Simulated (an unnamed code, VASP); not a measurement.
# One calculation of Al3BN2, two programs

```
CELL_PARAMETERS angstrom
2.87342 0.00000 0.00000
-1.43671 2.48845 0.00000
0.00000 0.00000 7.86000
ATOMIC_POSITIONS crystal
Al 0.33333 0.66667 0.69964
Al 0.66667 0.33333 0.30036
Al 0.00000 0.00000 0.00000
B 0.00000 0.00000 0.50000
N 0.33333 0.66667 0.14938
N 0.66667 0.33333 0.85062
```

Change from the starting cell: species swapped into the NaFe2O3 type (P-3m1, No. 164).

Alike in both runs: task relaxation of cell and atoms; functional PBE; k mesh 18 × 18 × 6; occupations gaussian, width 0.1 eV; no spin polarisation.

```csv
,VASP,unnamed code
version,VASP 6.6.1,unnamed code
potentials or method,"VASP PAW PBE potentials, release 64 (Al, B, N)","scalar-relativistic, plane waves, PAW"
plane-wave cutoff (eV),600,420
valence electrons in the cell,22,22
```

The unnamed code gave:

- gap on the k mesh at the Fermi level, each at its own relaxed structure (eV): none
- relaxed volume (Å³/atom): 9.35
- relaxed length of the cell vector where the two differ most in proportion (Å): 2.868

Task: What did VASP give for the same quantities?

Result: gap on the k mesh at the Fermi level, each at its own relaxed structure (eV): none; relaxed volume (Å³/atom): 9.33; relaxed length of the cell vector where the two differ most in proportion (Å): 2.867.

A gap of «none» marks a metal or a gap that the smearing closes.

Run times:

- unnamed code: 67 s of wall time on 1 thread of an Intel Xeon at 2.7 GHz, started by `dft run input.yaml --threads 1 --pin off --max-ram 2560MiB --backend cpu --events-out ev --progress --plain --runs-dir out`.

Each run was timed once on a host shared with other jobs, which can slow it. The unnamed code's time covers its whole relaxation, of 6 steps. The unnamed code was a development build. These times show the scale of the cost.
